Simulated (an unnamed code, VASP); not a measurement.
**One calculation of Bi, two programs**

INCAR

```
ALGO = Normal
EDIFF = 1E-8
ENCUT = 520
GGA = CA
ISIF = 2
ISMEAR = -1
LASPH = T
LCHARG = F
LEFG = T
LREAL = F
LWAVE = F
NBANDS = 22
NELM = 100
PREC = Accurate
SIGMA = 0.03
```

KPOINTS

```
k-points
0
Gamma
  11 11 11
```

The input POSCAR:

```
Bi
1.0
    2.2577441873      1.3035092143      3.9274622876
   -2.2577441873      1.3035092143      3.9274622876
    0.0000000000     -2.6070184286      3.9274622876
Bi
2
Direct
    0.2338900000      0.2338900000      0.2338900000
    0.7661100000      0.7661100000      0.7661100000
```

Input for the unnamed code:

```yaml
crystal:
  lattice:
    - [2.2577441873, 1.3035092143, 3.9274622876]
    - [-2.2577441873, 1.3035092143, 3.9274622876]
    - [0.0, -2.6070184286, 3.9274622876]
  atoms:
    - { symbol: Bi, position: [0.23389, 0.23389, 0.23389] }
    - { symbol: Bi, position: [0.76611, 0.76611, 0.76611] }
kpoints:
  mp_grid: { grid: [11, 11, 11] }
scf:
  occupations: { method: fermi_dirac, width: 0.03 }
hamiltonian:
  xc: lda
  pseudopotentials: { kind: all_electron, datasets: crystal }
output:
  forces: true
  stress: true
  eigenvalues: true
  efg: { contact_densities: true }
```

Change from the starting cell: volume scaled by 0.98, crystal datasets.

Alike in both runs: task electric field gradients; functional LDA; k mesh 11 × 11 × 11; occupations fermi-dirac, width 0.03 eV; no spin polarisation.

|  | VASP | unnamed code |
| --- | --- | --- |
| version | VASP 6.6.1 | unnamed code |
| potentials or method | VASP PAW LDA potentials, release 64 (Bi_d), cutoff 520 eV | all-electron PAW with datasets made for the crystal, scalar-relativistic |

|  | VASP | unnamed code | unnamed code less VASP |
| --- | --- | --- | --- |
| pressure (GPa) | -0.8 | -0.9 | -0.06 |
| rms of the force components (eV/Å) | 0.089 | 0.076 | -0.0130 |
| size of Vzz on the site where it differs most (V/Å²) | 31.6 | 32.7 | +1.13 |

LDA's correlation is that of Perdew and Zunger in VASP and of Perdew and Wang (1992) in the unnamed code. Atom by atom the forces differ by 0.013 eV/Å (rms over components). The unnamed code ran all-electron here, and VASP with PAW potentials.

Spin-orbit coupling is off throughout.

Time and hardware:

|  | unnamed code | VASP |
| --- | --- | --- |
| wall time | 20 s | not given |
| run on | 1 thread | 1 core |
| processor | Arm Neoverse V1 | Intel Xeon Platinum 8559C (Emerald Rapids) |
| launch command | `dft run input.yaml --threads 1 --pin off --max-ram 3072MiB --backend cpu --events-out ev --progress --plain --runs-dir out` | `mpirun -np 1 vasp_std > vasp.out` |

Each time is that of a single run on a shared host, so it is rough. A run may also have computed things that aren't shown. The unnamed code was a development build.
